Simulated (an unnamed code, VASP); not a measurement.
Two plane-wave programs on Ga2AsP

INCAR

```
SYSTEM = Ga2AsP
PREC     = Accurate       ! precision mode
ENCUT    = 520            ! plane-wave cutoff, eV
EDIFF    = 1E-7           ! SCF threshold, eV
ISMEAR   = 0              ! smearing method
SIGMA    = 0.1            ! smearing width, eV
LREAL    = .False.        ! projectors in reciprocal space
LASPH    = .True.         ! aspherical terms in the spheres
NELM     = 60             ! most SCF steps
ALGO     = Normal         ! electronic algorithm
ISIF     = 2              ! what is computed and relaxed
LWAVE    = .False.        ! write WAVECAR
LCHARG   = .False.        ! write CHGCAR
GGA      = PE             ! functional
NBANDS   = 26             ! bands
```

KPOINTS

```
Automatic mesh
0
Gamma
  4 4 4
  0 0 0
```

File POSCAR:

```
Ga2AsP
1.0
    3.8547260200      0.0000000000      0.0000000000
    0.0000000000      3.8547260200      0.0000000000
    0.0000000000      0.0000000000      5.4514058200
Ga P As
2 1 1
Direct
    0.5000000000      0.0000000000      0.7500000000
    0.0000000000      0.5000000000      0.2500000000
    0.5000000000      0.5000000000      0.5000000000
    0.0000000000      0.0000000000      0.0000000000
```

Input for the unnamed code:

```yaml
crystal:
  lattice:
    - [3.85472602, 0.0, 0.0]
    - [0.0, 3.85472602, 0.0]
    - [0.0, 0.0, 5.45140582]
  atoms:
    - { symbol: Ga, position: [0.5, 0.0, 0.75] }
    - { symbol: Ga, position: [0.0, 0.5, 0.25] }
    - { symbol: P, position: [0.5, 0.5, 0.5] }
    - { symbol: As, position: [0.0, 0.0, 0.0] }
basis:
  ecutwfc: 420
kpoints:
  mp_grid: { grid: [4, 4, 4] }
hamiltonian:
  xc: pbe
scf:
  occupations: { method: gaussian, width: 0.1 }
  lower_state_search: "off"
output:
  forces: true
  stress: true
  eigenvalues: true
```

Alike in both runs: task single point; functional PBE; k mesh 4 × 4 × 4; occupations gaussian, width 0.1 eV; no spin polarisation.

|  | VASP | unnamed code |
| --- | --- | --- |
| version | VASP 6.6.1 | unnamed code |
| potentials or method | VASP PAW PBE potentials, release 64 (Ga_d, P, As), cutoff 520 eV | scalar-relativistic, plane waves, PAW |
| valence electrons in the cell | 36 | 46 |

VASP gave:

* gap on the k mesh at the Fermi level (eV): 1.43
* least direct gap on the mesh (eV): 1.43
* pressure (GPa): 8.4
* traceless stress, the component that is largest in VASP (GPa): -0.79
* rms of the force components (eV/Å): 0.361

Estimate the unnamed code's values.

gap on the k mesh at the Fermi level (eV): 1.44; least direct gap on the mesh (eV): 1.44; pressure (GPa): 8.3; traceless stress, the component that is largest in VASP (GPa): -0.79; rms of the force components (eV/Å): 0.350.

Atom by atom the forces differ by 0.010 eV/Å (rms over components). VASP's potentials hold 36 valence electrons a cell and the unnamed code's 46, so a difference there can come from the potentials and not from the codes.

How long it took:

|  | unnamed code | VASP |
| --- | --- | --- |
| wall time | 5 s | not given |
| run on | 1 thread | 1 core |
| processor | AMD EPYC 7R43 (Zen 3) | Intel Xeon 8259CL |
| launch command | `dft run input.yaml --threads 1 --pin off --max-ram 2560MiB --backend cpu --events-out ev --progress --plain --runs-dir out` | `mpirun -np 1 vasp_std > vasp.out` |

Each time is that of a single run on a shared host, so it is rough. A run may also have computed things that aren't shown. The unnamed code was a development build.
